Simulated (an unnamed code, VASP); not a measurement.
Sn2Sb: VASP beside the unnamed code

```
Sn Sb
1.0
     5.28441    0.00000    0.00000
    -2.64220    4.57643    0.00000
     0.00000    0.00000    3.44846
Sn Sb
2 1
Direct
  0.33333 0.66667 0.50000
  0.66667 0.33333 0.50000
  0.00000 0.00000 0.00000
```

Alike in both runs: task relaxation of cell and atoms; functional PBE; k mesh 6 × 6 × 6; occupations gaussian, width 0.1 eV; no spin polarisation.

|  | VASP | unnamed code |
| --- | --- | --- |
| version | VASP 6.6.1 | unnamed code |
| potentials or method | VASP PAW PBE potentials, release 64 (Sn_d, Sb) | scalar-relativistic, plane waves, PAW |
| plane-wave cutoff (eV) | 600 | 420 |
| valence electrons in the cell | 33 | 43 |

|  | VASP | unnamed code | unnamed code less VASP |
| --- | --- | --- | --- |
| gap on the k mesh at the Fermi level, each at its own relaxed structure (eV) | none | none | - |
| relaxed volume (Å³/atom) | 27.70 | 27.69 | -0.010 |
| relaxed length of the cell vector where the two differ most in proportion (Å) | 3.393 | 3.384 | -0.0085 |

A gap of «none» marks a metal or a gap that the smearing closes. VASP's potentials hold 33 valence electrons a cell and the unnamed code's 43, so a difference there can come from the potentials and not from the codes.

Spin-orbit coupling is off throughout. Noted on VASP's run: too few bands were computed for a metal, which touches its energy and stress.

Cost of the runs:

- unnamed code: 11 s of wall time on 1 thread of an Arm Neoverse V1, started by `dft run input.yaml --threads 1 --pin off --max-ram 2560MiB --backend cpu --events-out ev --progress --plain --runs-dir out`.

Each time is that of a single run on a shared host, so it is rough. The unnamed code's time covers its whole relaxation, of 3 steps. The unnamed code was a development build. These times show the scale of the cost.
